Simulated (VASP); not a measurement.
Input of a VASP 6.6.1 run:

The input INCAR:

```
PREC = Accurate
ENCUT = 520
EDIFF = 1E-6
ISMEAR = 0
SIGMA = 0.01
LREAL = F
LASPH = T
NELM = 80
ALGO = Normal
ISIF = 2
LWAVE = F
LCHARG = F
GGA = PE
IBRION = 2
NSW = 80
EDIFFG = -0.01
```

Contents of KPOINTS:

```
Automatic mesh
0
Gamma
  1 1 1
```

Contents of POSCAR:

```
H
1.0
   12.0000000000      0.0000000000      0.0000000000
    0.0000000000     12.5000000000      0.0000000000
    0.0000000000      0.0000000000     13.0000000000
H
2
Direct
    0.4500000000      0.4700000000      0.4711538462
    0.4500000000      0.4700000000      0.5288461538
```

Potentials or basis: VASP PAW PBE potentials, release 64 (H).

The run is started by

```bash
$ cat potpaw_PBE.64/H/POTCAR > POTCAR
$ mpirun -np 1 vasp_gam > vasp.out
```

Task: Estimate the gap between the frontier levels.

Result: 10.21 eV.

Forces in eV/Å, atoms in the order of the input:
```
H    0.000  0.000  0.003
H    0.000  0.000 -0.003
```

Caveat: the relaxation stopped at its first step, so nothing moved.

Cost: the PBE relaxation behind this (2 atoms in its input) needed 58 s on one MPI rank of Intel Xeon 6975P-C (Granite Rapids). The host was shared, so the time is rough.
